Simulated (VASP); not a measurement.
# K (Im-3m) in VASP: a series of runs

The runs below take K through single point, relaxation of cell and atoms, with LDA.

Everything below comes from runs of VASP 6.6.1. Logs are shortened: lines on timing, memory, paths and dates and some standing lists are left out, and cuts for length are marked.

## Step 1: The cell of the first run

It takes space group Im-3m (No. 229, cubic). The conventional cell has a = 5.148 Å, b = 5.148 Å, c = 5.148 Å, α = 90.00°, β = 90.00°, γ = 90.00°. Within 5.8 Å of K (site symmetry m-3m) lie 14 K at 4.46 to 5.15 Å.

## Step 2: Single point, LDA (68.24 Å³/atom)

The input, INCAR:

```
  ALGO = Normal
  EDIFF = 1E-7
  ENCUT = 520
  ISIF = 2
  ISMEAR = 0
  LASPH = T
  LCHARG = T
  LELF = T
  LREAL = F
  LVHAR = T
  LWAVE = F
  NBANDS = 10
  NELM = 100
  PREC = Accurate
  SIGMA = 0.1
```

The input, KPOINTS:

```
k-points
0
Gamma
  12 12 12
```

The input, POSCAR:

```
K
1.0
   -2.5742440253      2.5742440253      2.5742440253
    2.5742440253     -2.5742440253      2.5742440253
    2.5742440253      2.5742440253     -2.5742440253
K
1
Direct
    0.0000000000      0.0000000000      0.0000000000
```

Potentials or basis: VASP PAW LDA potentials, release 64 (K_sv).

Run with:

```console
cat potpaw_LDA.64/K_sv/POTCAR > POTCAR
mpirun -np 1 vasp_std > vasp.out
```

OUTCAR:

```text
EDIFF = 1E-7
   ENCUT = 520
   ISIF = 2
   ISMEAR = 0
   LASPH = T
   LREAL = F
   NELM = 100
   PREC = Accurate

 ion  position               nearest neighbor table
   1  0.000  0.000  0.000-

  LATTYP: Found a body centered cubic cell.
 ALAT       =     5.1484880506

  Lattice vectors:

 A1 = (  -2.5742440253,   2.5742440253,   2.5742440253)
 A2 = (   2.5742440253,  -2.5742440253,   2.5742440253)
 A3 = (   2.5742440253,   2.5742440253,  -2.5742440253)

Analysis of symmetry for initial positions (statically):
=====================================================================
 Subroutine PRICEL returns:
 Original cell was already a primitive cell.

 Routine SETGRP: Setting up the symmetry group for a
 body centered cubic supercell.

 Subroutine GETGRP returns: Found 48 space group operations
 (whereof 48 operations were pure point group operations)
 out of a pool of 48 trial point group operations.

The static configuration has the point symmetry O_h .

Analysis of symmetry for dynamics (positions and initial velocities):
=====================================================================
 Subroutine PRICEL returns:
 Original cell was already a primitive cell.

 Routine SETGRP: Setting up the symmetry group for a
 body centered cubic supercell.

 Subroutine GETGRP returns: Found 48 space group operations
 (whereof 48 operations were pure point group operations)
 out of a pool of 48 trial point group operations.

The dynamic configuration has the point symmetry O_h .

 Subroutine INISYM returns: Found 48 space group operations
 (whereof 48 operations are pure point group operations),
 and found     1 'primitive' translations

----------------------------------------------------------------------------------------

                                     Primitive cell

  volume of cell :      68.2353

  direct lattice vectors                    reciprocal lattice vectors
    -2.574244025  2.574244025  2.574244025     0.000000000  0.194231780  0.194231780
     2.574244025 -2.574244025  2.574244025     0.194231780  0.000000000  0.194231780
     2.574244025  2.574244025 -2.574244025     0.194231780  0.194231780  0.000000000

  length of vectors
     4.458721443  4.458721443  4.458721443     0.274685218  0.274685218  0.274685218

  position of ions in fractional coordinates (direct lattice)
     0.000000000  0.000000000  0.000000000

  ion indices of the primitive-cell ions
   primitive index   ion index
                 1           1

----------------------------------------------------------------------------------------

 KPOINTS: k-points

Automatic generation of k-mesh.
 Grid dimensions read from file:
 generate k-points for:   12   12   12

 Generating k-lattice:

  Cartesian coordinates                     Fractional coordinates (reciprocal lattice)
     0.000000000  0.016185982  0.016185982     0.083333333  0.000000000  0.000000000
     0.016185982  0.000000000  0.016185982     0.000000000  0.083333333  0.000000000
     0.016185982  0.016185982  0.000000000     0.000000000  0.000000000  0.083333333

  Length of vectors
     0.022890435  0.022890435  0.022890435

  Shift w.r.t. Gamma in fractional coordinates (k-lattice)
     0.000000000  0.000000000  0.000000000

 Subroutine IBZKPT returns following result:
 ===========================================

 Found     72 irreducible k-points:

 Following reciprocal coordinates:
            Coordinates               Weight
  0.000000  0.000000  0.000000      1.000000
  0.083333  0.000000  0.000000     12.000000
  0.166667  0.000000  0.000000     12.000000
  0.250000  0.000000  0.000000     12.000000
  0.333333  0.000000  0.000000     12.000000
  0.416667  0.000000  0.000000     12.000000
[... 16 lines left out ...]
  0.333333  0.083333  0.083333     24.000000
  0.416667  0.083333  0.083333     12.000000
 [... further k-points ...]
   k-points           NKPTS =     72   k-points in BZ     NKDIM =     72   number of bands    NBANDS=     10
   number of dos      NEDOS =    301   number of ions     NIONS =      1
   total plane-waves  NPLWV =  46656
   dimension x,y,z NGX =    36 NGY =   36 NGZ =   36
   dimension x,y,z NGXF=    72 NGYF=   72 NGZF=   72
   ions per type =               1
   NGX,Y,Z   is equivalent  to a cutoff of  13.42, 13.42, 13.42 a.u.
   NGXF,Y,Z  is equivalent  to a cutoff of  26.85, 26.85, 26.85 a.u.
 SYSTEM =  unknown system
   PREC   = accura    normal or accurate (medium, high low for compatibility)
   ISTART =      0    job   : 0-new  1-cont  2-samecut
   ICHARG =      2    charge: 1-file 2-atom 10-const
   ISPIN  =      1    spin polarized calculation?
   LNONCOLLINEAR =      F non collinear calculations
   LSORBIT =      F    spin-orbit coupling
   LASPH  =      T    aspherical Exc in radial PAW
   ENCUT  =  520.0 eV  38.22 Ry    6.18 a.u.   8.29  8.29  8.29*2*pi/ulx,y,z
   NELM   =    100;   NELMIN=  2; NELMDL= -5     # of ELM steps
   EDIFF  = 0.1E-06   stopping-criterion for ELM
   LREAL  =      F    real-space projection
   EDIFFG = 0.1E-05   stopping-criterion for IOM
   NSW    =      0    number of steps for IOM
   IBRION =     -1    ionic relax: 0-MD 1-quasi-New 2-CG
   NFREE  =      0    steps in history (QN), initial steepest desc. (CG)
   ISIF   =      2    stress and relaxation
   ISYM   =      2    0-nonsym 1-usesym 2-fastsym
   POTIM  = 0.5000    time-step for ionic-motion
   TEBEG  =    0.0;   TEEND  =   0.0 temperature during run
   PSTRESS=    0.0 pullay stress
   NELECT =       9.0000    total number of electrons
   NUPDOWN=      -1.0000    fix difference up-down
   EMIN   =  10.00;   EMAX   =-10.00  energy-range for DOS
   EFERMI =   0.00;   METHOD = LEGACY
   ISMEAR =     0;   SIGMA  =   0.10  broadening in eV -4-tet -1-fermi 0-gaus
   EFERMI_NEDOS =   21; number of points for ismear=-14 and -15
   IALGO  =     38    algorithm
   IMIX   =      4    mixing-type and parameters
     AMIX     =   0.40;   BMIX     =  1.00
     AMIX_MAG =   1.60;   BMIX_MAG =  1.00
  volume/ion in A,a.u.               =      68.24       460.47
  Fermi-wavevector in a.u.,A,eV,Ry     =   0.833334  1.574774  9.448514  0.694446
  Thomas-Fermi vector in A             =   1.946541
   LORBIT       =      0    0 simple, 1 ext, 2 COOP (PROOUT), +10 PAW based schemes
   GGA     = CA    functional components
   LHFCALC =     F    Hartree Fock is set to
   AEXX    =    0.0000 exact exchange contribution
   IVDW    =     0    specifies the selected vdW correction
   LEPSILON=     F    determine dielectric tensor
   LRPA    =     F    only Hartree local field effects (RPA)
 non-spin polarized calculation
 Gauss-broadening in eV      SIGMA  =   0.10
  energy-cutoff  :      520.00
  volume of cell :       68.24
 maximum number of plane-waves:      1878
 NGX is ok and might be reduce to    36

 number of electron       8.9999999 magnetization

 Free energy of the ion-electron system (eV)
  ---------------------------------------------------
  ext. energy  EPLUGINS =         0.00000000
  ---------------------------------------------------
  free energy    TOTEN  =        -1.16243687 eV

  energy without entropy =       -1.15762475  energy(sigma->0) =       -1.16003081

 E-fermi :  -0.1571     XC(G=0):  -6.0660

 val. band max:       -0.1765223846   @ k =   0.2500   0.2500   0.0000
 cond. band min:      -0.1118747004   @ k =   0.3333   0.1667  -0.0000
 fundamental gap:      0.0646476842
 Fermi energy:        -0.1570744800

 k-point     1 :       0.0000    0.0000    0.0000
  band No.  band energies     occupation
      1     -31.9193      2.00000
      2     -15.5929      2.00000
      3     -15.5929      2.00000
      4     -15.5929      2.00000
      5      -2.4186      2.00000
      6       4.0826      0.00000
      7       4.0826      0.00000
      8       4.0826      0.00000
      9       5.0679      0.00000
     10       5.0679      0.00000

 k-point     2 :       0.0833    0.0000    0.0000
  band No.  band energies     occupation
      1     -31.9189      2.00000
      2     -15.5992      2.00000
      3     -15.5950      2.00000
      4     -15.5929      2.00000
      5      -2.3261      2.00000
      6       3.9657      0.00000
      7       3.9727      0.00000
      8       4.1587      0.00000
      9       4.9142      0.00000
     10       5.0503      0.00000

 k-point     3 :       0.1667    0.0000    0.0000
  band No.  band energies     occupation
      1     -31.9178      2.00000
      2     -15.6163      2.00000
      3     -15.6006      2.00000
      4     -15.5929      2.00000
      5      -2.0535      2.00000
      6       3.5007      0.00000
      7       3.7120      0.00000
      8       4.3845      0.00000
      9       4.8116      0.00000
     10       5.0268      0.00000

 k-point     4 :       0.2500    0.0000    0.0000
  band No.  band energies     occupation
      1     -31.9162      2.00000
      2     -15.6394      2.00000
      3     -15.6083      2.00000
      4     -15.5929      2.00000
      5      -1.6148      2.00000
      6       2.8004      0.00000
      7       3.4184      0.00000
      8       4.7532      0.00000
      9       4.8736      0.00000
     10       5.0533      0.00000
[... 222 lines left out ...]
 k-point    22 :       0.2500    0.0833    0.0833
  band No.  band energies     occupation
      1     -31.9143      2.00000
      2     -15.6630      2.00000
      3     -15.6159      2.00000
      4     -15.5983      2.00000
      5      -0.8687      2.00000
      6       2.0781      0.00000
      7       2.7961      0.00000
      8       4.8655      0.00000
      9       5.2103      0.00000
     10       5.3331      0.00000

 k-point    23 :       0.3333    0.0833    0.0833
  band No.  band energies     occupation
      1     -31.9133      2.00000
      2     -15.6743      2.00000
      3     -15.6240      2.00000
      4     -15.5987      2.00000
      5      -0.1878      1.33580
      6       1.3508      0.00000
      7       2.6488      0.00000
      8       4.6666      0.00000
      9       5.4988      0.00000
     10       5.4998      0.00000

 k-point    24 :       0.4167    0.0833    0.0833
  band No.  band energies     occupation
      1     -31.9129      2.00000
      2     -15.6783      2.00000
      3     -15.6271      2.00000
      4     -15.5988      2.00000
      5       0.4441      0.00000
      6       0.7068      0.00000
      7       2.5991      0.00000
      8       4.5511      0.00000
      9       5.5970      0.00000
     10       5.6428      0.00000

 [... further k-points ...]

------------------------ aborting loop because EDIFF is reached ----------------------------------------

  FORCE on cell =-STRESS in cart. coord.  units (eV):
  Direction    XX          YY          ZZ          XY          YZ          ZX
  --------------------------------------------------------------------------------------
  -------------------------------------------------------------------------------------
  Total       -0.1108502     -0.1108502     -0.1108502      0.0000000     -0.0000000      0.0000000
  in kB       -2.6027821     -2.6027821     -2.6027821      0.0000000     -0.0000000      0.0000000
  external PRESSURE =      -2.6027821 kB  Pullay stress =       0.0000000 kB

 VOLUME and BASIS-vectors are now :
 -----------------------------------------------------------------------------
  energy-cutoff  :      520.00
  volume of cell :       68.24
      direct lattice vectors                 reciprocal lattice vectors
    -2.574244025  2.574244025  2.574244025     0.000000000  0.194231780  0.194231780
     2.574244025 -2.574244025  2.574244025     0.194231780  0.000000000  0.194231780
     2.574244025  2.574244025 -2.574244025     0.194231780  0.194231780  0.000000000

 POSITION                                       TOTAL-FORCE (eV/Angst)
 -----------------------------------------------------------------------------------
      0.00000      0.00000      0.00000         0.000000      0.000000      0.000000
 -----------------------------------------------------------------------------------
    total drift:                               -0.000000      0.000000      0.000000

  FREE ENERGIE OF THE ION-ELECTRON SYSTEM (eV)
  ---------------------------------------------------
  free  energy   TOTEN  =        -1.1624368668 eV

  energy  without entropy=       -1.1576247486  energy(sigma->0) =       -1.16003081
```

Run time: 31 s. Hardware: 1 thread of Intel Xeon 8481C, shared host; peak memory 0.19 GiB.

What came out:

* Free energy: -1.1624 eV
* Pressure: -0.3 GPa
* Band gap on the k mesh: zero (an odd number of electrons rules out a gap without spin polarisation)

## Step 3: Relaxation of cell and atoms, LDA

This run uses another cell than the first one, of 64.37 Å³/atom.

The input, INCAR:

```
SYSTEM = K
PREC     = Accurate       ! precision mode
ENCUT    = 600            ! plane-wave cutoff, eV
EDIFF    = 1E-6           ! SCF threshold, eV
ISMEAR   = 0              ! smearing method
SIGMA    = 0.1            ! smearing width, eV
LREAL    = .False.        ! projectors in reciprocal space
LASPH    = .True.         ! aspherical terms in the spheres
NELM     = 60             ! most SCF steps
ALGO     = Fast           ! electronic algorithm
ISIF     = 3              ! what is computed and relaxed
LWAVE    = .False.        ! write WAVECAR
LCHARG   = .False.        ! write CHGCAR
GGA      = CA             ! functional
IBRION   = 2              ! ionic algorithm
NSW      = 100            ! ionic steps
EDIFFG   = -0.002         ! ionic threshold
```

The input, KPOINTS:

```
regular mesh
0
Gamma
  12 12 12
  0 0 0
```

The input, POSCAR:

```
K
1.0
   -2.5247270029      2.5247270029      2.5247270029
    2.5247270029     -2.5247270029      2.5247270029
    2.5247270029      2.5247270029     -2.5247270029
K
1
Direct
    0.0000000000      0.0000000000      0.0000000000
```

Potentials or basis: VASP PAW LDA potentials, release 64 (K_sv).

Run with:

```console
cat potpaw_LDA.64/K_sv/POTCAR > POTCAR
mpirun -np 1 vasp_std > vasp.out
```

Wall time 39 s (1 thread of Intel Xeon 8481C, shared host); peak memory 0.2 GiB.

It converged, with:

- Free energy: -1.1658 eV
- Relaxed volume: 64.13 Å³/atom
- Relaxed cell: a = 4.367 Å, b = 4.367 Å, c = 4.367 Å, α = 109.47°, β = 109.47°, γ = 109.47°
- Space group after relaxing (to 0.1 Å): Im-3m (No. 229)
- Energy gained by relaxing: 0.0 meV/atom
- Ionic steps: 4
- Pressure after relaxing: 0.0 GPa
- Band gap on the k mesh: zero (an odd number of electrons rules out a gap without spin polarisation)

Final structure:
```xyz
1
Lattice="-2.5216 2.5216 2.5216 2.5216 -2.5216 2.5216 2.5216 2.5216 -2.5216" Properties=species:S:1:pos:R:3 pbc="T T T"
K     0.0000    0.0000    5.0431
```

Levels at points of the mesh, in eV from the Fermi level:
```csv
k point,band 1,band 2,band 3,band 4,band 5,band 6,band 7,band 8
"(0.00, 0.00, 0.00)",-31.73,-15.40,-15.40,-15.40,-2.35,4.29,4.29,4.29
"(0.50, 0.00, 0.00)",-31.72,-15.51,-15.43,-15.40,0.40,0.83,3.12,5.03
"(0.50, 0.50, 0.50)",-31.72,-15.48,-15.48,-15.48,1.60,1.60,3.85,3.85
```

## Step 4: Relaxation of cell and atoms, LDA

This run uses another cell than the first one, of 71.77 Å³/atom.

The input, INCAR:

```
SYSTEM = K
PREC = Accurate
ENCUT = 600
EDIFF = 1E-7
ISMEAR = 0
SIGMA = 0.1
LREAL = .FALSE.
LASPH = .TRUE.
NELM = 60
ALGO = Fast
ISIF = 3
LWAVE = .FALSE.
LCHARG = .FALSE.
GGA = CA
IBRION = 2
NSW = 100
EDIFFG = -0.002
```

The input, KPOINTS:

```
Automatic mesh
0
G
  12 12 12
  0 0 0
```

The input, POSCAR:

```
K
1.0
   -2.6180000000      2.6180000000      2.6180000000
    2.6180000000     -2.6180000000      2.6180000000
    2.6180000000      2.6180000000     -2.6180000000
K
1
Direct
    0.0000000000      0.0000000000      0.0000000000
```

Run with:

```console
cat potpaw_LDA.64/K_sv/POTCAR > POTCAR
mpirun -np 1 vasp_std > vasp.out
```

Run time: 2.7 min. Hardware: 1 thread of Intel Xeon 8481C, shared host; peak memory 0.22 GiB.

Results (log left out):

| Property | Result |
| --- | --- |
| Free energy | -1.1659 eV |
| Relaxed volume | 64.17 Å³/atom |
| Relaxed cell | a = 4.368 Å, b = 4.368 Å, c = 4.368 Å, α = 109.47°, β = 109.47°, γ = 109.47° |
| Space group after relaxing (to 0.1 Å) | Im-3m (No. 229) |
| Energy gained by relaxing | 10.7 meV/atom |
| Ionic steps | 16 |
| Pressure after relaxing | 0.0 GPa |
| Band gap on the k mesh | zero (an odd number of electrons rules out a gap without spin polarisation) |

The path:
| step | energy change (eV) | largest force (eV/Å) | pressure (GPa) | volume (Å³) |
| --- | --- | --- | --- | --- |
| 1 | 0.0000 | 0.0000 | -0.41 | 71.77 |
| 2 | -0.0044 | 0.0000 | -0.33 | 69.89 |
| 3 | -0.0103 | 0.0000 | -0.08 | 65.42 |
| 4 | -0.0107 | 0.0000 | 0.01 | 64.06 |
| 5 | -0.0107 | 0.0000 | -0.01 | 64.24 |
| 6 | -0.0107 | 0.0000 | -0.01 | 64.24 |
| 7 | -0.0107 | 0.0000 | -0.01 | 64.23 |
| 8 | -0.0107 | 0.0000 | -0.01 | 64.23 |
| 9 | -0.0107 | 0.0000 | -0.01 | 64.23 |
| 10 | -0.0107 | 0.0000 | -0.01 | 64.23 |
| 11 | -0.0107 | 0.0000 | -0.01 | 64.23 |
| 12 | -0.0107 | 0.0000 | -0.01 | 64.23 |
| 13 | -0.0107 | 0.0000 | -0.01 | 64.22 |
| 14 | -0.0107 | 0.0000 | -0.01 | 64.22 |
| 15 | -0.0107 | 0.0000 | -0.01 | 64.20 |
| 16 | -0.0107 | 0.0000 | 0.00 | 64.17 |

Final structure:
```
K
1.0
    -2.52205    2.52205    2.52205
     2.52205   -2.52205    2.52205
     2.52205    2.52205   -2.52205
K
1
Cartesian
  2.5221 2.5221 -2.5221
```

Levels at points of the mesh, in eV from the Fermi level:
```csv
k point,band 2,band 3,band 4,band 5,band 6,band 7
"(0.00, 0.00, 0.00)",-15.40,-15.40,-15.40,-2.35,4.29,4.29
"(0.50, 0.00, 0.00)",-15.51,-15.43,-15.40,0.40,0.82,3.12
"(0.50, 0.50, 0.50)",-15.48,-15.48,-15.48,1.60,1.60,3.85
```

LDA usually gives volumes a few per cent too small. Zero-point motion and thermal expansion aren't in these numbers.

## Step 5: The runs side by side

| task | cell | cutoff (eV) | gap on the mesh (eV) | pressure (GPa) | relaxed volume (Å³/atom) |
| --- | --- | --- | --- | --- | --- |
| single point | a = 4.459 Å, angles 109.5°, 1 atom | 520 | none | -0.3 | - |
| relaxation of cell and atoms | relaxed from a = 4.373 Å, angles 109.5°, 1 atom | 600 | none | 0.0 | 64.13 |
| relaxation of cell and atoms | relaxed from a = 4.535 Å, angles 109.5°, 1 atom | 600 | none | 0.0 | 64.17 |

Alike in all rows: level LDA; potentials or basis VASP PAW LDA potentials, release 64 (K_sv); no spin polarisation; k mesh 12 × 12 × 12; smearing gaussian 0.1 eV.

Total energies depend on the potentials used, so only differences within one code and one set of settings carry meaning.

The gap in the log of VASP goes by the Fermi energy; the results here count the filled bands.